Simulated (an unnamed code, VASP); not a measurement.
**One calculation of TiAl, two programs**

INCAR

```
  PREC = Accurate
  ENCUT = 500
  EDIFF = 1E-7
  ISMEAR = 0
  SIGMA = 0.1
  LREAL = False
  LASPH = True
  NELM = 120
  ALGO = Normal
  ISIF = 3
  LWAVE = False
  LCHARG = False
  GGA = PE
  IBRION = 2
  NSW = 100
  EDIFFG = -0.005
  GGA_COMPAT = False
  NELMIN = 4
```

File KPOINTS:

```
Automatic mesh
0
Gamma
  14 14 14
```

The input POSCAR:

```
TiAl
1.0
    3.1801725945      0.0000000000      0.0000000000
    0.0000000000      3.1801725945      0.0000000000
    0.0000000000      0.0000000000      3.1801725945
Al Ti
1 1
Direct
    0.0000000000      0.0000000000      0.0000000000
    0.5000000000      0.5000000000      0.5000000000
```

Input for the unnamed code:

```yaml
crystal:
  lattice:
    - [3.1801725945, 0.0, 0.0]
    - [0.0, 3.1801725945, 0.0]
    - [0.0, 0.0, 3.1801725945]
  atoms:
    - { symbol: Al, position: [0.0, 0.0, 0.0] }
    - { symbol: Ti, position: [0.5, 0.5, 0.5] }
basis:
  ecutwfc: 420
kpoints:
  mp_grid: { grid: [14, 14, 14] }
hamiltonian:
  xc: pbe
scf:
  occupations: { method: gaussian, width: 0.1 }
output:
  forces: true
  stress: true
  eigenvalues: true
relax:
  adjacent_minimum: "off"
  f_tol: 0.005
  max_steps: 80
  cell: { stress_tol: 0.05 }
```

Alike in both runs: task relaxation of cell and atoms; functional PBE; k mesh 14 × 14 × 14; occupations gaussian, width 0.1 eV; no spin polarisation.

```csv
,VASP,unnamed code
version,VASP 6.6.1,unnamed code
potentials or method,"VASP PAW PBE potentials, release 64 (Al, Ti_sv)","scalar-relativistic, plane waves, PAW"
plane-wave cutoff (eV),500,420
valence electrons in the cell,15,15
```

|  | VASP | unnamed code | unnamed code less VASP |
| --- | --- | --- | --- |
| gap on the k mesh at the Fermi level, each at its own relaxed structure (eV) | none | none | - |
| relaxed volume (Å³/atom) | 16.17 | 16.17 | +0.008 |
| relaxed length of the cell vector where the two differ most in proportion (Å) | 3.186 | 3.186 | +0.0005 |

A gap of «none» marks a metal or a gap that the smearing closes.

Time and hardware:

- unnamed code: 22 s of wall time on 2 threads of an Intel Xeon at 2.5 GHz (Skylake/Cascade Lake), started by `dft run input.yaml --threads 2 --pin off --max-ram 5120MiB --backend cpu --events-out ev --progress --plain --runs-dir out`.

Each run was timed once on a shared host, so it is rough. The unnamed code's time covers its whole relaxation, of 4 steps. The unnamed code was a development build. These times show the scale of the cost.
